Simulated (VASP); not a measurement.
# In2O3 (Ia-3) in VASP: notebook, part 2 of 3

VASP 6.6.1.

## (3) Single point, PBE

This run uses another cell than the first one, of 13.60 Å³/atom.

INCAR

```
SYSTEM = In2O3
PREC = Accurate
ENCUT = 520
EDIFF = 1E-7
ISMEAR = 0
SIGMA = 0.1
LREAL = Auto
LASPH = .TRUE.
NELM = 100
ALGO = Normal
ISIF = 2
LWAVE = .FALSE.
LCHARG = .TRUE.
GGA = PE
LELF = .TRUE.
LVHAR = .TRUE.
NBANDS = 202
LUSENCCL = .FALSE.
```

KPOINTS

```
Automatic mesh
0
G
  4 4 4
  0 0 0
```

POSCAR

```
In2O3
1.0
   -5.1422404199      5.1422404199      5.1422404199
    5.1422404199     -5.1422404199      5.1422404199
    5.1422404199      5.1422404199     -5.1422404199
In O
16 24
Direct
    0.2838358241      0.5338358241      0.7500000000
    0.7161641759      0.4661641759      0.2500000000
    0.0000000000      0.5000000000      0.0000000000
    0.0000000000      0.0000000000      0.5000000000
    0.7500000000      0.2838358241      0.5338358241
    0.2500000000      0.7161641759      0.4661641759
    0.7838358241      0.0338358241      0.7500000000
    0.2161641759      0.9661641759      0.2500000000
    0.5338358241      0.7500000000      0.2838358241
    0.7500000000      0.7838358241      0.0338358241
    0.5000000000      0.0000000000      0.0000000000
    0.5000000000      0.5000000000      0.5000000000
    0.2500000000      0.2161641759      0.9661641759
    0.4661641759      0.2500000000      0.7161641759
    0.9661641759      0.2500000000      0.2161641759
    0.0338358241      0.7500000000      0.7838358241
    0.5369145080      0.7722634731      0.5445502318
    0.7722634731      0.5445502318      0.5369145080
    0.5076357238      0.2353489651      0.9630854920
    0.7722867587      0.7277365269      0.2646510349
    0.2277365269      0.4554497682      0.4630854920
    0.2722867587      0.0076357238      0.0445502318
    0.4554497682      0.4630854920      0.2277365269
    0.9554497682      0.7277132413      0.9923642762
    0.7353489651      0.2277132413      0.2722634731
    0.9630854920      0.5076357238      0.2353489651
    0.2353489651      0.9630854920      0.5076357238
    0.0445502318      0.2722867587      0.0076357238
    0.0369145080      0.4923642762      0.7646510349
    0.7277132413      0.9923642762      0.9554497682
    0.2722634731      0.7353489651      0.2277132413
    0.9923642762      0.9554497682      0.7277132413
    0.7277365269      0.2646510349      0.7722867587
    0.2646510349      0.7722867587      0.7277365269
    0.2277132413      0.2722634731      0.7353489651
    0.4923642762      0.7646510349      0.0369145080
    0.0076357238      0.0445502318      0.2722867587
    0.7646510349      0.0369145080      0.4923642762
    0.5445502318      0.5369145080      0.7722634731
    0.4630854920      0.2277365269      0.4554497682
```

Potentials or basis: VASP PAW PBE potentials, release 64 (In_d, O).

The run is started by

```sh
> cat potpaw_PBE.64/In_d/POTCAR potpaw_PBE.64/O/POTCAR > POTCAR
> mpirun -np 1 vasp_std > vasp.out
```

OUTCAR:

```text
SYSTEM = In2O3
   PREC = Accurate
   ENCUT = 520
   EDIFF = 1E-7
   ISMEAR = 0
   LREAL = Auto
   LASPH = .TRUE.
   NELM = 100
   ISIF = 2
   GGA = PE

 ion  position               nearest neighbor table
   1  0.284  0.534  0.750-  29 2.16  35 2.16  36 2.23  21 2.23  34 2.25  39 2.25  11 3.40  12 3.40
                            14 3.42  16 3.42   6 3.42  10 3.42   3 3.89   4 3.89  13 3.91  15 3.91
   2  0.716  0.466  0.250-  26 2.16  20 2.16  19 2.23  18 2.23  25 2.25  23 2.25  11 3.40  12 3.40
                            13 3.42  15 3.42   5 3.42   9 3.42   4 3.89   3 3.89  10 3.91   6 3.91
   3  0.000  0.500  0.000-  31 2.21  33 2.21  26 2.21  29 2.21  28 2.21  24 2.21   5 3.40   6 3.40
                            15 3.40  16 3.40   7 3.40   8 3.40   1 3.89   2 3.89  10 3.89  13 3.89
   4  0.000  0.000  0.500-  20 2.21  35 2.21  27 2.21  38 2.21  37 2.21  32 2.21  13 3.40  14 3.40
                             9 3.40  10 3.40   7 3.40   8 3.40   1 3.89  15 3.89  16 3.89   2 3.89
   5  0.750  0.284  0.534-  38 2.16  25 2.16  29 2.23  40 2.23  33 2.25  18 2.25   3 3.40  12 3.40
                            16 3.42   2 3.42  14 3.42   7 3.42   4 3.89  11 3.89  15 3.91   1 3.91
   6  0.250  0.716  0.466-  27 2.16  34 2.16  26 2.23  17 2.23  31 2.25  21 2.25   3 3.40  12 3.40
                            15 3.42   9 3.42   1 3.42   8 3.42  11 3.89   4 3.89  16 3.91  14 3.91
[... 1824 lines left out ...]
 [bands above 188 left out]

------------------------ aborting loop because EDIFF is reached ----------------------------------------

  FORCE on cell =-STRESS in cart. coord.  units (eV):
  Direction    XX          YY          ZZ          XY          YZ          ZX
  --------------------------------------------------------------------------------------
  -------------------------------------------------------------------------------------
  Total        1.9498415      1.9498415      1.9498415      0.0000000      0.0000000      0.0000000
  in kB        5.7437134      5.7437134      5.7437134      0.0000000      0.0000000      0.0000000
  external PRESSURE =       5.7437134 kB  Pullay stress =       0.0000000 kB

 VOLUME and BASIS-vectors are now :
 -----------------------------------------------------------------------------
  energy-cutoff  :      520.00
  volume of cell :      543.90
      direct lattice vectors                 reciprocal lattice vectors
    -5.142240420  5.142240420  5.142240420     0.000000000  0.097233882  0.097233882
     5.142240420 -5.142240420  5.142240420     0.097233882  0.000000000  0.097233882
     5.142240420  5.142240420 -5.142240420     0.097233882  0.097233882  0.000000000

 POSITION                                       TOTAL-FORCE (eV/Angst)
 -----------------------------------------------------------------------------------
      5.14224      2.57112      0.34798        -0.000000      0.000000      0.015126
      0.00000      2.57112      4.79426        -0.000000      0.000000     -0.015126
      2.57112     -2.57112      2.57112        -0.000000      0.000000      0.000000
      2.57112      2.57112     -2.57112        -0.000000      0.000000      0.000000
      0.34798      5.14224      2.57112         0.015126      0.000000      0.000000
      4.79426      0.00000      2.57112        -0.015126      0.000000      0.000000
[... 32 lines left out ...]
      3.93190      4.01043      1.58999        -0.003142     -0.019401     -0.013907
      1.13181      3.55225      1.21034         0.019401      0.013907      0.003142
 -----------------------------------------------------------------------------------
    total drift:                                0.000000      0.000000     -0.000000

  FREE ENERGIE OF THE ION-ELECTRON SYSTEM (eV)
  ---------------------------------------------------
  free  energy   TOTEN  =      -223.1051639690 eV

  energy  without entropy=     -223.1051639689  energy(sigma->0) =     -223.10516397
```

stdout:

```text
Offloading initialized ...    1 GPUs detected
 POSCAR found type information on POSCAR InO
 POSCAR found :  2 types and      40 ions
 scaLAPACK will be used selectively (only on CPU)
 LDA part: xc-table for (Slater+PW92), standard interpolation
 POSCAR, INCAR and KPOINTS ok, starting setup
 FFT: planning ... GRIDC
 FFT: planning ... GRID_SOFT
 FFT: planning ... GRID
 WAVECAR not read
 entering main loop
```

It took 6.1 min on 1 × NVIDIA H100 80GB with 1 thread of AMD EPYC 7R13 (Zen 3), shared host; peak memory 1.9 GiB.

What came out:

```
Free energy            : -223.1052 eV
Pressure               : 0.6 GPa
Largest force          : 0.024 eV/Å
Band gap on the k mesh : 0.94 eV
```

Forces in eV/Å, atoms in the order of the input:
```
In   0.000  0.000  0.015
In   0.000  0.000 -0.015
In   0.000  0.000  0.000
In   0.000  0.000  0.000
In   0.015  0.000  0.000
In  -0.015  0.000  0.000
In   0.000  0.000  0.015
In   0.000  0.000 -0.015
In   0.000  0.015  0.000
In   0.015  0.000  0.000
In   0.000  0.000  0.000
In   0.000  0.000  0.000
In  -0.015  0.000  0.000
In   0.000 -0.015  0.000
In   0.000 -0.015  0.000
In   0.000  0.015  0.000
O   -0.019 -0.014 -0.003
O   -0.014 -0.003 -0.019
O    0.014  0.003 -0.019
O    0.019 -0.014  0.003
O    0.014  0.003  0.019
O   -0.019 -0.014  0.003
O    0.003  0.019  0.014
O   -0.003  0.019  0.014
O   -0.003 -0.019  0.014
O   -0.019  0.014  0.003
O    0.003 -0.019  0.014
O    0.003 -0.019 -0.014
O    0.019 -0.014 -0.003
O    0.019  0.014 -0.003
O    0.014 -0.003 -0.019
O    0.014 -0.003  0.019
O   -0.014  0.003  0.019
O    0.003  0.019 -0.014
O   -0.019  0.014 -0.003
O   -0.014 -0.003  0.019
O   -0.014  0.003 -0.019
O   -0.003  0.019 -0.014
O   -0.003 -0.019 -0.014
O    0.019  0.014  0.003
```

Caveat: spin-orbit coupling is left out, which moves the levels of the heavy elements.

## (4) Single point, PBE

This run uses another cell than the first one, of 13.61 Å³/atom.

INCAR

```
SYSTEM = In2O3
ALGO = Normal ; EDIFF = 1E-6
ENCUT = 520 ; GGA = PE
ISIF = 2 ; ISMEAR = 0
LASPH = .TRUE. ; LCHARG = .TRUE.
LELF = .TRUE. ; LREAL = Auto
LUSENCCL = .FALSE. ; LVHAR = .TRUE.
LWAVE = .FALSE. ; NBANDS = 202
NELM = 80 ; PREC = Accurate
SIGMA = 0.02
```

KPOINTS

```
k-points
0
G
  4 4 4
  0 0 0
```

POSCAR

```
In2O3
1.0
   -5.1444458557      5.1444458557      5.1444458557
    5.1444458557     -5.1444458557      5.1444458557
    5.1444458557      5.1444458557     -5.1444458557
In O
16 24
Direct
    0.2837545520      0.5337545520      0.7500000000
    0.7162454480      0.4662454480      0.2500000000
    0.0000000000      0.5000000000      0.0000000000
    0.0000000000      0.0000000000      0.5000000000
    0.7500000000      0.2837545520      0.5337545520
    0.2500000000      0.7162454480      0.4662454480
    0.7837545520      0.0337545520      0.7500000000
    0.2162454480      0.9662454480      0.2500000000
    0.5337545520      0.7500000000      0.2837545520
    0.7500000000      0.7837545520      0.0337545520
    0.5000000000      0.0000000000      0.0000000000
    0.5000000000      0.5000000000      0.5000000000
    0.2500000000      0.2162454480      0.9662454480
    0.4662454480      0.2500000000      0.7162454480
    0.9662454480      0.2500000000      0.2162454480
    0.0337545520      0.7500000000      0.7837545520
    0.5368366975      0.7721265710      0.5442445653
    0.7721265710      0.5442445653      0.5368366975
    0.5074078677      0.2352898735      0.9631633025
    0.7721179943      0.7278734290      0.2647101265
    0.2278734290      0.4557554347      0.4631633025
    0.2721179943      0.0074078677      0.0442445653
    0.4557554347      0.4631633025      0.2278734290
    0.9557554347      0.7278820057      0.9925921323
    0.7352898735      0.2278820057      0.2721265710
    0.9631633025      0.5074078677      0.2352898735
    0.2352898735      0.9631633025      0.5074078677
    0.0442445653      0.2721179943      0.0074078677
    0.0368366975      0.4925921323      0.7647101265
    0.7278820057      0.9925921323      0.9557554347
    0.2721265710      0.7352898735      0.2278820057
    0.9925921323      0.9557554347      0.7278820057
    0.7278734290      0.2647101265      0.7721179943
    0.2647101265      0.7721179943      0.7278734290
    0.2278820057      0.2721265710      0.7352898735
    0.4925921323      0.7647101265      0.0368366975
    0.0074078677      0.0442445653      0.2721179943
    0.7647101265      0.0368366975      0.4925921323
    0.5442445653      0.5368366975      0.7721265710
    0.4631633025      0.2278734290      0.4557554347
```

The run is started by

```sh
> cat potpaw_PBE.64/In_d/POTCAR potpaw_PBE.64/O/POTCAR > POTCAR
> mpirun -np 1 vasp_std > vasp.out
```

Wall time 3.5 min (1 × NVIDIA H100 80GB with 1 thread of AMD EPYC 7R13 (Zen 3), shared host); peak memory 1.9 GiB.

It converged, with:

- Free energy: -223.1083 eV
- Pressure: 0.4 GPa
- Largest force: 0.016 eV/Å
- Band gap on the k mesh: 0.93 eV

Forces in eV/Å, atoms in the order of the input:
```
In   0.000  0.000  0.016
In   0.000  0.000 -0.016
In   0.000  0.000  0.000
In   0.000  0.000  0.000
In   0.016  0.000  0.000
In  -0.016  0.000  0.000
In   0.000  0.000  0.016
In   0.000  0.000 -0.016
In   0.000  0.016  0.000
In   0.016  0.000  0.000
In   0.000  0.000  0.000
In   0.000  0.000  0.000
In  -0.016  0.000  0.000
In   0.000 -0.016  0.000
In   0.000 -0.016  0.000
In   0.000  0.016  0.000
O   -0.002  0.000 -0.001
O    0.000 -0.001 -0.002
O    0.000  0.001 -0.002
O    0.002  0.000  0.001
O    0.000  0.001  0.002
O   -0.002  0.000  0.001
O    0.001  0.002  0.000
O   -0.001  0.002  0.000
O   -0.001 -0.002  0.000
O   -0.002  0.000  0.001
O    0.001 -0.002  0.000
O    0.001 -0.002  0.000
O    0.002  0.000 -0.001
O    0.002  0.000 -0.001
O    0.000 -0.001 -0.002
O    0.000 -0.001  0.002
O    0.000  0.001  0.002
O    0.001  0.002  0.000
O   -0.002  0.000 -0.001
O    0.000 -0.001  0.002
O    0.000  0.001 -0.002
O   -0.001  0.002  0.000
O   -0.001 -0.002  0.000
O    0.002  0.000  0.001
```

Levels at points of the mesh, in eV from the valence-band top:
| k point | band 173 | band 174 | band 175 | band 176 | band 177 | band 178 | band 179 | band 180 |
| --- | --- | --- | --- | --- | --- | --- | --- | --- |
| (0.00, 0.00, 0.00) | -0.22 | 0.00 | 0.00 | 0.00 | 0.93 | 5.21 | 5.21 | 5.21 |
| (0.50, 0.00, 0.00) | -0.13 | -0.13 | -0.02 | -0.02 | 3.00 | 3.00 | 4.69 | 4.69 |
| (0.50, 0.50, 0.50) | -0.20 | -0.20 | -0.20 | -0.14 | 3.89 | 3.89 | 3.89 | 3.92 |

Caveat: spin-orbit coupling is left out, which moves the levels of the heavy elements.

(Part 2 of 3 ends here.)
